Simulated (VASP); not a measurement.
# YN in VASP: notebook

YN is run at these levels: PBE; tasks: single point.

Program: VASP 6.6.1. These are calculated values, not measurements. Logs are shortened: lines on timing, memory, paths and dates and some standing lists are left out, and cuts for length are marked.

### 1 The cell of the first run

It takes space group Fm-3m (No. 225, cubic). Conventional cell: a = 4.906 Å, b = 4.906 Å, c = 4.906 Å, α = 90.00°, β = 90.00°, γ = 90.00°. Y (site symmetry m-3m) has 6 N at 2.45 Å within 3.2 Å. Within 3.2 Å of N (site symmetry m-3m) lie 6 Y at 2.45 Å.

The cell was generated, and may not be a known phase.

### 2 Single point, PBE

Contents of INCAR:

```
ALGO     = Normal         # electronic algorithm
EDIFF    = 1E-6           # SCF threshold, eV
ENCUT    = 600            # plane-wave cutoff, eV
GGA      = PE             # functional
GGA_COMPAT= F            
ISIF     = 2              # what is computed and relaxed
ISMEAR   = 0              # smearing method
LASPH    = T              # aspherical terms in the spheres
LCHARG   = F              # write CHGCAR
LREAL    = F              # projectors in reciprocal space
LWAVE    = F              # write WAVECAR
NBANDS   = 15             # bands
NELM     = 120            # most SCF steps
PREC     = Accurate       # precision mode
SIGMA    = 0.01           # smearing width, eV
```

Contents of KPOINTS:

```
k-points
0
Gamma
  12 12 12
```

Contents of POSCAR:

```
YN
1.0
    0.0000000000      2.4529708832      2.4529708832
    2.4529708832      0.0000000000      2.4529708832
    2.4529708832      2.4529708832      0.0000000000
Y N
1 1
Direct
    0.5000000000      0.5000000000      0.5000000000
    0.0000000000      0.0000000000      0.0000000000
```

Potentials or basis: VASP PAW PBE potentials, release 64 (Y_sv, N).

On the command line:

```
$ cat potpaw_PBE.64/Y_sv/POTCAR potpaw_PBE.64/N/POTCAR > POTCAR
$ mpirun -np 1 vasp_std > vasp.out
```

OUTCAR:

```text
EDIFF = 1E-6
   ENCUT = 600
   GGA = PE
   ISIF = 2
   ISMEAR = 0
   LASPH = T
   LREAL = F
   NELM = 120
   PREC = Accurate

 ion  position               nearest neighbor table
   1  0.500  0.500  0.500-   2 2.45   2 2.45   2 2.45   2 2.45   2 2.45   2 2.45
   2  0.000  0.000  0.000-   1 2.45   1 2.45   1 2.45   1 2.45   1 2.45   1 2.45

  LATTYP: Found a face centered cubic cell.
 ALAT       =     4.9059417664

  Lattice vectors:

 A1 = (   0.0000000000,   2.4529708832,   2.4529708832)
 A2 = (   2.4529708832,   0.0000000000,   2.4529708832)
 A3 = (   2.4529708832,   2.4529708832,   0.0000000000)

Analysis of symmetry for initial positions (statically):
=====================================================================
 Subroutine PRICEL returns:
 Original cell was already a primitive cell.

 Routine SETGRP: Setting up the symmetry group for a
 face centered cubic supercell.

 Subroutine GETGRP returns: Found 48 space group operations
 (whereof 48 operations were pure point group operations)
 out of a pool of 48 trial point group operations.

The static configuration has the point symmetry O_h .

Analysis of symmetry for dynamics (positions and initial velocities):
=====================================================================
 Subroutine PRICEL returns:
 Original cell was already a primitive cell.

 Routine SETGRP: Setting up the symmetry group for a
 face centered cubic supercell.

 Subroutine GETGRP returns: Found 48 space group operations
 (whereof 48 operations were pure point group operations)
 out of a pool of 48 trial point group operations.

The dynamic configuration has the point symmetry O_h .

 Subroutine INISYM returns: Found 48 space group operations
 (whereof 48 operations are pure point group operations),
 and found     1 'primitive' translations

----------------------------------------------------------------------------------------

                                     Primitive cell

  volume of cell :      29.5194

  direct lattice vectors                    reciprocal lattice vectors
     0.000000000  2.452970883  2.452970883    -0.203834462  0.203834462  0.203834462
     2.452970883  0.000000000  2.452970883     0.203834462 -0.203834462  0.203834462
     2.452970883  2.452970883  0.000000000     0.203834462  0.203834462 -0.203834462

  length of vectors
     3.469024691  3.469024691  3.469024691     0.353051644  0.353051644  0.353051644

  position of ions in fractional coordinates (direct lattice)
     0.500000000  0.500000000  0.500000000
     0.000000000  0.000000000  0.000000000

  ion indices of the primitive-cell ions
   primitive index   ion index
                 1           1
                 2           2

----------------------------------------------------------------------------------------

 KPOINTS: k-points

Automatic generation of k-mesh.
 Grid dimensions read from file:
 generate k-points for:   12   12   12

 Generating k-lattice:

  Cartesian coordinates                     Fractional coordinates (reciprocal lattice)
    -0.016986205  0.016986205  0.016986205     0.083333333  0.000000000  0.000000000
     0.016986205 -0.016986205  0.016986205     0.000000000  0.083333333  0.000000000
     0.016986205  0.016986205 -0.016986205     0.000000000  0.000000000  0.083333333

  Length of vectors
     0.029420970  0.029420970  0.029420970

  Shift w.r.t. Gamma in fractional coordinates (k-lattice)
     0.000000000  0.000000000  0.000000000

 Subroutine IBZKPT returns following result:
 ===========================================

 Found     72 irreducible k-points:

 Following reciprocal coordinates:
            Coordinates               Weight
  0.000000  0.000000  0.000000      1.000000
  0.083333  0.000000  0.000000      8.000000
  0.166667  0.000000  0.000000      8.000000
  0.250000  0.000000  0.000000      8.000000
  0.333333  0.000000  0.000000      8.000000
  0.416667  0.000000  0.000000      8.000000
[... 16 lines left out ...]
  0.500000  0.166667  0.000000     24.000000
 -0.416667  0.166667  0.000000     24.000000
 [... further k-points ...]
   k-points           NKPTS =     72   k-points in BZ     NKDIM =     72   number of bands    NBANDS=     15
   number of dos      NEDOS =    301   number of ions     NIONS =      2
   total plane-waves  NPLWV =  21952
   dimension x,y,z NGX =    28 NGY =   28 NGZ =   28
   dimension x,y,z NGXF=    56 NGYF=   56 NGZF=   56
   ions per type =               1   1
   NGX,Y,Z   is equivalent  to a cutoff of  13.42, 13.42, 13.42 a.u.
   NGXF,Y,Z  is equivalent  to a cutoff of  26.84, 26.84, 26.84 a.u.
 SYSTEM =  unknown system
   PREC   = accura    normal or accurate (medium, high low for compatibility)
   ISTART =      0    job   : 0-new  1-cont  2-samecut
   ICHARG =      2    charge: 1-file 2-atom 10-const
   ISPIN  =      1    spin polarized calculation?
   LNONCOLLINEAR =      F non collinear calculations
   LSORBIT =      F    spin-orbit coupling
   LASPH  =      T    aspherical Exc in radial PAW
   ENCUT  =  600.0 eV  44.10 Ry    6.64 a.u.   6.93  6.93  6.93*2*pi/ulx,y,z
   NELM   =    120;   NELMIN=  2; NELMDL= -5     # of ELM steps
   EDIFF  = 0.1E-05   stopping-criterion for ELM
   LREAL  =      F    real-space projection
   EDIFFG = 0.1E-04   stopping-criterion for IOM
   NSW    =      0    number of steps for IOM
   IBRION =     -1    ionic relax: 0-MD 1-quasi-New 2-CG
   NFREE  =      0    steps in history (QN), initial steepest desc. (CG)
   ISIF   =      2    stress and relaxation
   ISYM   =      2    0-nonsym 1-usesym 2-fastsym
   POTIM  = 0.5000    time-step for ionic-motion
   TEBEG  =    0.0;   TEEND  =   0.0 temperature during run
   PSTRESS=    0.0 pullay stress
   NELECT =      16.0000    total number of electrons
   NUPDOWN=      -1.0000    fix difference up-down
   EMIN   =  10.00;   EMAX   =-10.00  energy-range for DOS
   EFERMI =   0.00;   METHOD = LEGACY
   ISMEAR =     0;   SIGMA  =   0.01  broadening in eV -4-tet -1-fermi 0-gaus
   EFERMI_NEDOS =   21; number of points for ismear=-14 and -15
   IALGO  =     38    algorithm
   IMIX   =      4    mixing-type and parameters
     AMIX     =   0.40;   BMIX     =  1.00
     AMIX_MAG =   1.60;   BMIX_MAG =  1.00
  volume/ion in A,a.u.               =      14.76        99.60
  Fermi-wavevector in a.u.,A,eV,Ry     =   1.334788  2.522384 24.240958  1.781660
  Thomas-Fermi vector in A             =   2.463543
   LORBIT       =      0    0 simple, 1 ext, 2 COOP (PROOUT), +10 PAW based schemes
   GGA     = PE    functional components
   LHFCALC =     F    Hartree Fock is set to
   AEXX    =    0.0000 exact exchange contribution
   IVDW    =     0    specifies the selected vdW correction
   LEPSILON=     F    determine dielectric tensor
   LRPA    =     F    only Hartree local field effects (RPA)
 non-spin polarized calculation
 Gauss-broadening in eV      SIGMA  =   0.01
  energy-cutoff  :      600.00
  volume of cell :       29.52
 maximum number of plane-waves:      1004
   NGX = 13   NGY = 13   NGZ = 13

 number of electron      16.0000001 magnetization

 Free energy of the ion-electron system (eV)
  ---------------------------------------------------
  ext. energy  EPLUGINS =         0.00000000
  ---------------------------------------------------
  free energy    TOTEN  =       -18.23073557 eV

  energy without entropy =      -18.23073557  energy(sigma->0) =      -18.23073557

 E-fermi :   4.2581     XC(G=0): -11.1965

 val. band max:        4.0895669767   @ k =   0.0000   0.0000   0.0000
 cond. band min:       4.2973846888   @ k =   0.5000   0.5000   0.0000
 fundamental gap:      0.2078177121
 Fermi energy:         4.2581219692

 k-point     1 :       0.0000    0.0000    0.0000
  band No.  band energies     occupation
      1     -36.7853      2.00000
      2     -16.4370      2.00000
      3     -16.4370      2.00000
      4     -16.4370      2.00000
      5      -8.7981      2.00000
      6       4.0896      2.00000
      7       4.0896      2.00000
      8       4.0896      2.00000
      9       7.2157      0.00000
     10       7.2157      0.00000
     11       7.2157      0.00000
     12       8.1485      0.00000
     13       9.1689      0.00000
     14       9.1689      0.00000
     15      14.8914      0.00000

 k-point     2 :       0.0833    0.0000    0.0000
  band No.  band energies     occupation
      1     -36.7778      2.00000
      2     -16.5205      2.00000
      3     -16.4425      2.00000
      4     -16.4425      2.00000
      5      -8.6792      2.00000
      6       3.6362      2.00000
      7       3.8487      2.00000
      8       3.8487      2.00000
      9       7.2709      0.00000
     10       7.3863      0.00000
     11       7.3863      0.00000
     12       8.5651      0.00000
     13       9.5217      0.00000
     14       9.5217      0.00000
     15      15.3419      0.00000

 k-point     3 :       0.1667    0.0000    0.0000
  band No.  band energies     occupation
      1     -36.7571      2.00000
      2     -16.7386      2.00000
      3     -16.4576      2.00000
      4     -16.4576      2.00000
      5      -8.3607      2.00000
      6       2.6815      2.00000
      7       3.3114      2.00000
      8       3.3114      2.00000
      9       7.4058      0.00000
     10       7.8494      0.00000
     11       7.8494      0.00000
     12       9.5196      0.00000
     13      10.4145      0.00000
     14      10.4145      0.00000
     15      16.4977      0.00000

 k-point     4 :       0.2500    0.0000    0.0000
  band No.  band energies     occupation
      1     -36.7288      2.00000
      2     -17.0162      2.00000
      3     -16.4780      2.00000
      4     -16.4780      2.00000
      5      -7.9345      2.00000
      6       1.6731      2.00000
      7       2.7394      2.00000
      8       2.7394      2.00000
      9       7.7312      0.00000
     10       8.5363      0.00000
     11       8.5363      0.00000
     12      10.5407      0.00000
     13      11.5595      0.00000
     14      11.5595      0.00000
     15      17.7051      0.00000
[... 307 lines left out ...]
 k-point    22 :       0.4167    0.1667    0.0000
  band No.  band energies     occupation
      1     -36.6773      2.00000
      2     -17.2764      2.00000
      3     -16.6168      2.00000
      4     -16.5859      2.00000
      5      -7.5870      2.00000
      6       0.9594      2.00000
      7       2.2594      2.00000
      8       2.6124      2.00000
      9       7.0655      0.00000
     10      10.3063      0.00000
     11      10.5753      0.00000
     12      11.2895      0.00000
     13      12.1052      0.00000
     14      14.0998      0.00000
     15      17.4073      0.00000

 k-point    23 :       0.5000    0.1667    0.0000
  band No.  band energies     occupation
      1     -36.6625      2.00000
      2     -17.3837      2.00000
      3     -16.6633      2.00000
      4     -16.5777      2.00000
      5      -7.4089      2.00000
      6       0.7002      2.00000
      7       2.0871      2.00000
      8       2.2671      2.00000
      9       7.9578      0.00000
     10      10.0756      0.00000
     11      10.6964      0.00000
     12      12.0195      0.00000
     13      13.2469      0.00000
     14      14.3247      0.00000
     15      16.7555      0.00000

 k-point    24 :      -0.4167    0.1667    0.0000
  band No.  band energies     occupation
      1     -36.6606      2.00000
      2     -17.3973      2.00000
      3     -16.6971      2.00000
      4     -16.5536      2.00000
      5      -7.3442      2.00000
      6       0.5765      2.00000
      7       2.0666      2.00000
      8       2.1708      2.00000
      9       8.9426      0.00000
     10       9.3989      0.00000
     11      10.2626      0.00000
     12      12.0675      0.00000
     13      14.0175      0.00000
     14      14.2594      0.00000
     15      16.7831      0.00000

 [... further k-points ...]

------------------------ aborting loop because EDIFF is reached ----------------------------------------

  FORCE on cell =-STRESS in cart. coord.  units (eV):
  Direction    XX          YY          ZZ          XY          YZ          ZX
  --------------------------------------------------------------------------------------
  -------------------------------------------------------------------------------------
  Total       -0.0454879     -0.0454879     -0.0454879      0.0000000      0.0000000      0.0000000
  in kB       -2.4688763     -2.4688763     -2.4688763      0.0000000      0.0000000      0.0000000
  external PRESSURE =      -2.4688763 kB  Pullay stress =       0.0000000 kB

 VOLUME and BASIS-vectors are now :
 -----------------------------------------------------------------------------
  energy-cutoff  :      600.00
  volume of cell :       29.52
      direct lattice vectors                 reciprocal lattice vectors
     0.000000000  2.452970883  2.452970883    -0.203834462  0.203834462  0.203834462
     2.452970883  0.000000000  2.452970883     0.203834462 -0.203834462  0.203834462
     2.452970883  2.452970883  0.000000000     0.203834462  0.203834462 -0.203834462

 POSITION                                       TOTAL-FORCE (eV/Angst)
 -----------------------------------------------------------------------------------
      2.45297      2.45297      2.45297         0.000000      0.000000     -0.000000
      0.00000      0.00000      0.00000        -0.000000     -0.000000      0.000000
 -----------------------------------------------------------------------------------
    total drift:                                0.000000      0.000000      0.000000

  FREE ENERGIE OF THE ION-ELECTRON SYSTEM (eV)
  ---------------------------------------------------
  free  energy   TOTEN  =       -18.2307355664 eV

  energy  without entropy=      -18.2307355663  energy(sigma->0) =      -18.23073557
```

Run time: 34 s. Hardware: 1 thread of Intel Xeon Platinum 8259CL at 2.50GHz (Skylake/Cascade Lake), shared host; peak memory 0.2 GiB.

Results:

```
Free energy            : -18.2307 eV
Pressure               : -0.2 GPa
Band gap on the k mesh : 0.21 eV (least direct gap 0.60 eV)
```

Caveat: semilocal functionals underestimate gaps, and a narrow one can read as zero. A k mesh can miss the band edges.

### 3 Single point, PBE

Contents of INCAR:

```
PREC = Accurate ; ENCUT = 600
EDIFF = 1E-6 ; ISMEAR = 0
SIGMA = 0.1 ; LREAL = False
LASPH = True ; NELM = 120
ALGO = Normal ; ISIF = 2
LWAVE = False ; LCHARG = False
GGA = PE ; NBANDS = 24
GGA_COMPAT = False
```

Contents of KPOINTS:

```
Automatic mesh
0
Gamma
  6 6 4
```

Contents of POSCAR:

```
YN
1.0
    2.4554539144     -2.4556256421     -0.0000452386
    2.4554539144      2.4556256421     -0.0000452386
   -0.0000999087      0.0000000000      4.9055282124
Y N
2 2
Direct
    0.6247676224      0.6247676224      0.4998862609
    0.1245463760      0.1245463760     -0.0000992636
    0.1250983882      0.1250983882      0.5001235996
    0.6255876134      0.6255876134      0.0000894032
```

Potentials or basis: VASP PAW PBE potentials, release 64 (Y_sv, N).

On the command line:

```
$ cat potpaw_PBE.64/Y_sv/POTCAR potpaw_PBE.64/N/POTCAR > POTCAR
$ mpirun -np 1 vasp_std > vasp.out
```

OUTCAR:

```text
PREC = Accurate
   ENCUT = 600
   EDIFF = 1E-6
   ISMEAR = 0
   LREAL = False
   LASPH = True
   NELM = 120
   ISIF = 2
   GGA = PE

 ion  position               nearest neighbor table
   1  0.625  0.625  0.500-   4 2.45   4 2.45   3 2.45   3 2.46   3 2.46   3 2.46   2 3.47   2 3.47
                             2 3.47   2 3.47   2 3.47   2 3.47   2 3.47   2 3.47
   2  0.125  0.125  1.000-   4 2.45   3 2.45   3 2.45   4 2.46   4 2.46   4 2.46   1 3.47   1 3.47
                             1 3.47   1 3.47   1 3.47   1 3.47   1 3.47   1 3.47
   3  0.125  0.125  0.500-   2 2.45   1 2.45   2 2.45   1 2.46   1 2.46   1 2.46
[... 854 lines left out ...]
  -------------------------------------------------------------------------------------
  Total       -0.2019088     -0.2088737     -0.1524718      0.0000000      0.0000000      0.0017159
  in kB       -5.4683482     -5.6569796     -4.1294333      0.0000000      0.0000000      0.0464728
  external PRESSURE =      -5.0849203 kB  Pullay stress =       0.0000000 kB

 VOLUME and BASIS-vectors are now :
 -----------------------------------------------------------------------------
  energy-cutoff  :      600.00
  volume of cell :       59.16
      direct lattice vectors                 reciprocal lattice vectors
     2.455453914 -2.455625642 -0.000045239     0.203628338 -0.203614098  0.000004147
     2.455453914  2.455625642 -0.000045239     0.203628338  0.203614098  0.000004147
    -0.000099909  0.000000000  4.905528212     0.000003756  0.000000000  0.203851646

 POSITION                                       TOTAL-FORCE (eV/Angst)
 -----------------------------------------------------------------------------------
      3.06813      0.00000      2.45215        -0.000148      0.000000      0.001839
      0.61154      0.00000      4.90503         0.001657      0.000000     -0.000177
      0.61430      0.00000      2.45336         0.000190      0.000000     -0.001767
      3.07220      0.00000      0.00038        -0.001699      0.000000      0.000104
 -----------------------------------------------------------------------------------
    total drift:                               -0.000037     -0.000000     -0.000006

  FREE ENERGIE OF THE ION-ELECTRON SYSTEM (eV)
  ---------------------------------------------------
  free  energy   TOTEN  =       -36.4525653312 eV

  energy  without entropy=      -36.4517542209  energy(sigma->0) =      -36.45215978
```

OSZICAR:

```text
N       E                     dE             d eps       ncg     rms          rms(c)
DAV:   1     0.165042939441E+03    0.16504E+03   -0.17328E+04  2256   0.146E+03
DAV:   2    -0.306095603720E+02   -0.19565E+03   -0.18214E+03  2840   0.334E+02
DAV:   3    -0.432929550294E+02   -0.12683E+02   -0.12562E+02  3672   0.704E+01
DAV:   4    -0.438616785500E+02   -0.56872E+00   -0.56832E+00  2992   0.119E+01
DAV:   5    -0.438666893804E+02   -0.50108E-02   -0.50102E-02  3096   0.117E+00    0.427E+01
DAV:   6    -0.367477506539E+02    0.71189E+01   -0.35285E+01  2808   0.317E+01    0.451E+01
DAV:   7    -0.365167081731E+02    0.23104E+00   -0.32938E+00  2952   0.898E+00    0.350E+01
DAV:   8    -0.364971755955E+02    0.19533E-01   -0.91798E-01  2864   0.618E+00    0.143E+01
DAV:   9    -0.364519756679E+02    0.45200E-01   -0.16315E-01  2968   0.231E+00    0.493E-01
DAV:  10    -0.364523224474E+02   -0.34678E-03   -0.29619E-03  2936   0.375E-01    0.312E-01
DAV:  11    -0.364525576714E+02   -0.23522E-03   -0.56963E-04  2856   0.183E-01    0.746E-02
DAV:  12    -0.364525658172E+02   -0.81459E-05   -0.39219E-05  2776   0.455E-02    0.983E-02
DAV:  13    -0.364525653312E+02    0.48608E-06   -0.33779E-06  2576   0.113E-02
   1 F= -.36452565E+02 E0= -.36452160E+02  d E =-.811110E-03
```

Run time: 59 s. Hardware: 1 thread of Intel Xeon Platinum 8259CL at 2.50GHz (Skylake/Cascade Lake), shared host; peak memory 0.23 GiB.

Results:

```yaml
Free_energy: -36.4526 eV
Pressure: -0.5 GPa
Band_gap_on_the_k_mesh: 0.20 eV
```

Stress tensor (GPa, compression positive):
```
-0.55  0.00  0.00
 0.00 -0.57  0.00
 0.00  0.00 -0.41
```

Caveat: semilocal functionals underestimate gaps, and a narrow one can read as zero.
